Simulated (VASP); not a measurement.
# AcTe (Fm-3m) in VASP: notebook, part 3 of 3

VASP 6.6.1.

## (4) Single point, PBEsol (39.08 Å³/atom)

This run uses another cell than the first one, of 39.08 Å³/atom.

File INCAR:

```
SYSTEM = AcTe
PREC     = Accurate       ! precision mode
ENCUT    = 500            ! plane-wave cutoff, eV
EDIFF    = 1E-6           ! SCF threshold, eV
ISMEAR   = 0              ! smearing method
SIGMA    = 0.05           ! smearing width, eV
LREAL    = .FALSE.        ! projectors in reciprocal space
LASPH    = .TRUE.         ! aspherical terms in the spheres
NELM     = 200            ! most SCF steps
ALGO     = Normal         ! electronic algorithm
ISIF     = 2              ! what is computed and relaxed
LWAVE    = .FALSE.        ! write WAVECAR
LCHARG   = .FALSE.        ! write CHGCAR
GGA      = PS             ! functional
NBANDS   = 16             ! bands
GGA_COMPAT= .FALSE.      
LMAXMIX  = 6              ! l up to which the mixer works
```

File KPOINTS:

```
Automatic mesh
0
G
  6 6 6
  0 0 0
```

File POSCAR:

```
AcTe
1.0
    0.0000000000      3.3935652536      3.3935652536
    3.3935652536      0.0000000000      3.3935652536
    3.3935652536      3.3935652536      0.0000000000
Ac Te
1 1
Direct
    0.5000000000      0.5000000000      0.5000000000
    0.0000000000      0.0000000000      0.0000000000
```

Potentials or basis: VASP PAW PBE potentials, release 64 (Ac, Te).

Launch:

```
> cat potpaw_PBE.64/Ac/POTCAR potpaw_PBE.64/Te/POTCAR > POTCAR
> mpirun -np 1 vasp_std > vasp.out
```

OUTCAR:

```text
SYSTEM = AcTe
   PREC = Accurate
   ENCUT = 500
   EDIFF = 1E-6
   ISMEAR = 0
   LREAL = .FALSE.
   LASPH = .TRUE.
   NELM = 200
   ISIF = 2
   GGA = PS

 ion  position               nearest neighbor table
   1  0.500  0.500  0.500-   2 3.39   2 3.39   2 3.39   2 3.39   2 3.39   2 3.39
   2  0.000  0.000  0.000-   1 3.39   1 3.39   1 3.39   1 3.39   1 3.39   1 3.39

  LATTYP: Found a face centered cubic cell.
 ALAT       =     6.7871305072

  Lattice vectors:

 A1 = (   0.0000000000,   3.3935652536,   3.3935652536)
 A2 = (   3.3935652536,   0.0000000000,   3.3935652536)
 A3 = (   3.3935652536,   3.3935652536,   0.0000000000)

Analysis of symmetry for initial positions (statically):
=====================================================================
 Subroutine PRICEL returns:
 Original cell was already a primitive cell.

 Routine SETGRP: Setting up the symmetry group for a
 face centered cubic supercell.

 Subroutine GETGRP returns: Found 48 space group operations
 (whereof 48 operations were pure point group operations)
 out of a pool of 48 trial point group operations.

The static configuration has the point symmetry O_h .

Analysis of symmetry for dynamics (positions and initial velocities):
=====================================================================
 Subroutine PRICEL returns:
 Original cell was already a primitive cell.

 Routine SETGRP: Setting up the symmetry group for a
 face centered cubic supercell.

 Subroutine GETGRP returns: Found 48 space group operations
 (whereof 48 operations were pure point group operations)
 out of a pool of 48 trial point group operations.

The dynamic configuration has the point symmetry O_h .

 Subroutine INISYM returns: Found 48 space group operations
 (whereof 48 operations are pure point group operations),
 and found     1 'primitive' translations

----------------------------------------------------------------------------------------

                                     Primitive cell

[... 100 lines left out ...]
     AMIX     =   0.40;   BMIX     =  1.00
     AMIX_MAG =   1.60;   BMIX_MAG =  1.00
  volume/ion in A,a.u.               =      39.08       263.73
  Fermi-wavevector in a.u.,A,eV,Ry     =   0.984521  1.860475 13.187874  0.969281
  Thomas-Fermi vector in A             =   2.115760
   LORBIT       =      0    0 simple, 1 ext, 2 COOP (PROOUT), +10 PAW based schemes
   GGA     = PS    functional components
   LHFCALC =     F    Hartree Fock is set to
   AEXX    =    0.0000 exact exchange contribution
   IVDW    =     0    specifies the selected vdW correction
   LEPSILON=     F    determine dielectric tensor
   LRPA    =     F    only Hartree local field effects (RPA)
 non-spin polarized calculation
 Gauss-broadening in eV      SIGMA  =   0.05
  energy-cutoff  :      500.00
  volume of cell :       78.16
 maximum number of plane-waves:      2012
   NGX = 17   NGY = 17   NGZ = 17

 number of electron      17.0000001 magnetization

 Free energy of the ion-electron system (eV)
  ---------------------------------------------------
  ext. energy  EPLUGINS =         0.00000000
  ---------------------------------------------------
  free energy    TOTEN  =       -10.97986652 eV

  energy without entropy =      -10.97865199  energy(sigma->0) =      -10.97925926

 E-fermi :   6.8587     XC(G=0):  -9.3531

 val. band max:        6.8476555929   @ k =   0.0000   0.0000   0.0000
 cond. band min:       7.0566801960   @ k =  -0.3333   0.3333   0.0000
 fundamental gap:      0.2090246031
 Fermi energy:         6.8587237108

 k-point     1 :       0.0000    0.0000    0.0000
  band No.  band energies     occupation
      1     -29.5524      2.00000
      2      -9.1929      2.00000
      3      -9.1929      2.00000
      4      -9.1929      2.00000
      5      -5.5019      2.00000
      6       4.2010      2.00000
[... 281 lines left out ...]
      3      -9.3495      2.00000
      4      -9.3465      2.00000
      5      -4.9899      2.00000
      6       2.9203      2.00000
[... 8 lines left out ...]
     15      10.6127      0.00000
     16      10.7752      0.00000

------------------------ aborting loop because EDIFF is reached ----------------------------------------

  FORCE on cell =-STRESS in cart. coord.  units (eV):
  Direction    XX          YY          ZZ          XY          YZ          ZX
  --------------------------------------------------------------------------------------
  -------------------------------------------------------------------------------------
  Total       -1.9434894     -1.9434894     -1.9434894      0.0000000      0.0000000      0.0000000
  in kB      -39.8376906    -39.8376906    -39.8376906      0.0000000      0.0000000      0.0000000
  external PRESSURE =     -39.8376906 kB  Pullay stress =       0.0000000 kB

 VOLUME and BASIS-vectors are now :
 -----------------------------------------------------------------------------
  energy-cutoff  :      500.00
  volume of cell :       78.16
      direct lattice vectors                 reciprocal lattice vectors
     0.000000000  3.393565254  3.393565254    -0.147337671  0.147337671  0.147337671
     3.393565254  0.000000000  3.393565254     0.147337671 -0.147337671  0.147337671
     3.393565254  3.393565254  0.000000000     0.147337671  0.147337671 -0.147337671

 POSITION                                       TOTAL-FORCE (eV/Angst)
 -----------------------------------------------------------------------------------
      3.39357      3.39357      3.39357         0.000000      0.000000     -0.000000
      0.00000      0.00000      0.00000        -0.000000     -0.000000      0.000000
 -----------------------------------------------------------------------------------
    total drift:                                0.000000      0.000000      0.000000

  FREE ENERGIE OF THE ION-ELECTRON SYSTEM (eV)
  ---------------------------------------------------
  free  energy   TOTEN  =       -10.9798665249 eV

  energy  without entropy=      -10.9786519882  energy(sigma->0) =      -10.97925926
```

OSZICAR:

```text
N       E                     dE             d eps       ncg     rms          rms(c)
DAV:   1     0.112896160662E+03    0.11290E+03   -0.58470E+03   512   0.828E+02
DAV:   2     0.258366497691E+01   -0.11031E+03   -0.10524E+03   528   0.214E+02
DAV:   3    -0.104100003465E+02   -0.12994E+02   -0.12411E+02   896   0.694E+01
DAV:   4    -0.110247286907E+02   -0.61473E+00   -0.61313E+00   816   0.142E+01
DAV:   5    -0.110554025536E+02   -0.30674E-01   -0.30671E-01   824   0.235E+00    0.109E+01
DAV:   6    -0.109898290780E+02    0.65573E-01   -0.12808E-01   688   0.168E+00    0.684E+00
DAV:   7    -0.109822914809E+02    0.75376E-02   -0.13120E-01   824   0.187E+00    0.519E-01
DAV:   8    -0.109797735144E+02    0.25180E-02   -0.26008E-02   688   0.795E-01    0.106E-01
DAV:   9    -0.109798616596E+02   -0.88145E-04   -0.14594E-03   768   0.261E-01    0.614E-02
DAV:  10    -0.109798686716E+02   -0.70120E-05   -0.13751E-04   768   0.646E-02    0.333E-02
DAV:  11    -0.109798670274E+02    0.16442E-05   -0.32307E-05   816   0.312E-02    0.694E-03
DAV:  12    -0.109798665249E+02    0.50252E-06   -0.18269E-06   616   0.925E-03
   1 F= -.10979867E+02 E0= -.10979259E+02  d E =-.121454E-02
```

Run time: 13 s. Hardware: 1 thread of Intel Xeon 6975P-C (Granite Rapids), shared host; peak memory 0.21 GiB.

What came out:

```yaml
Free_energy: -10.9799 eV
Pressure: -4.0 GPa
Band_gap_on_the_k_mesh: zero (an odd number of electrons rules out a gap without spin polarisation)
```

Levels at points of the mesh, in eV from the Fermi level:
```
           k point  band 7  band 8  band 9  band 10  band 11  band 12
(0.00, 0.00, 0.00)   -2.66   -2.66   -0.04    -0.01    -0.01    -0.01
(0.50, 0.00, 0.00)   -3.95   -3.95    1.19     2.12     2.28     2.28
(0.50, 0.50, 0.00)   -2.95   -2.95   -1.57     1.38     1.79     3.28
```

Caveat: the cell stands under tension; the PAW data sets were made with another functional, which shifts forces and pressure a little; spin-orbit coupling is left out, which moves the levels of the heavy elements; an odd number of electrons without spin polarisation forces a metal; a magnetic or distorted state may lie lower.

## (5) Single point, PBEsol (41.14 Å³/atom)

This run uses another cell than the first one, of 41.14 Å³/atom.

File INCAR:

```
ALGO = Normal
EDIFF = 1E-6
ENCUT = 500
GGA = PS
GGA_COMPAT = False
ISIF = 2
ISMEAR = 0
LASPH = True
LCHARG = False
LMAXMIX = 6
LREAL = False
LWAVE = False
NBANDS = 16
NELM = 200
PREC = Accurate
SIGMA = 0.05
```

File KPOINTS:

```
k-points
0
Gamma
  6 6 6
```

File POSCAR:

```
AcTe
1.0
    0.0000000000      3.4520864997      3.4520864997
    3.4520864997      0.0000000000      3.4520864997
    3.4520864997      3.4520864997      0.0000000000
Ac Te
1 1
Direct
    0.5000000000      0.5000000000      0.5000000000
    0.0000000000      0.0000000000      0.0000000000
```

Launch:

```
> cat potpaw_PBE.64/Ac/POTCAR potpaw_PBE.64/Te/POTCAR > POTCAR
> mpirun -np 1 vasp_std > vasp.out
```

Wall time 14 s (1 thread of Intel Xeon 6975P-C (Granite Rapids), shared host); peak memory 0.21 GiB.

The run converged. Its results:

```yaml
Free_energy: -10.8542 eV
Pressure: -5.7 GPa
Band_gap_on_the_k_mesh: zero (an odd number of electrons rules out a gap without spin polarisation)
```

Levels at points of the mesh, in eV from the Fermi level:
| k point | band 5 | band 6 | band 7 | band 8 | band 9 | band 10 | band 11 | band 12 | band 13 | band 14 |
| --- | --- | --- | --- | --- | --- | --- | --- | --- | --- | --- |
| (0.00, 0.00, 0.00) | -12.24 | -2.66 | -2.66 | -2.66 | -0.28 | 0.01 | 0.01 | 0.01 | 0.68 | 0.68 |
| (0.50, 0.00, 0.00) | -11.41 | -5.22 | -3.85 | -3.85 | 1.15 | 1.97 | 2.13 | 2.13 | 2.79 | 2.79 |
| (0.50, 0.50, 0.00) | -11.95 | -3.66 | -2.96 | -2.96 | -1.47 | 1.14 | 1.67 | 2.96 | 3.12 | 3.12 |

Caveat: the cell stands under tension; the PAW data sets were made with another functional, which shifts forces and pressure a little; spin-orbit coupling is left out, which moves the levels of the heavy elements; an odd number of electrons without spin polarisation forces a metal; a magnetic or distorted state may lie lower.

## (6) The runs side by side

| cell | gap on the mesh (eV) | pressure (GPa) |
| --- | --- | --- |
| a = 4.664 Å, angles 60.0°, 2 atoms | none | 0.1 |
| a = 4.718 Å, angles 60.0°, 2 atoms | none | -1.8 |
| a = 4.799 Å, angles 60.0°, 2 atoms | none | -4.0 |
| a = 4.882 Å, angles 60.0°, 2 atoms | none | -5.7 |

Alike in all rows: task single point; level PBEsol; potentials or basis VASP PAW PBE potentials, release 64 (Ac, Te); no spin polarisation; k mesh 6 × 6 × 6; cutoff (eV) 500; smearing gaussian 0.05 eV.

Caveats: the PAW data sets were made with another functional, which shifts forces and pressure a little; spin-orbit coupling is left out, which moves the levels of the heavy elements; an odd number of electrons without spin polarisation forces a metal; a magnetic or distorted state may lie lower; the cell stands under tension (at least some runs).

Total energies depend on the potentials used, so only differences within one code and one set of settings carry meaning.

The gap in the log of VASP goes by the Fermi energy; the results here count the filled bands.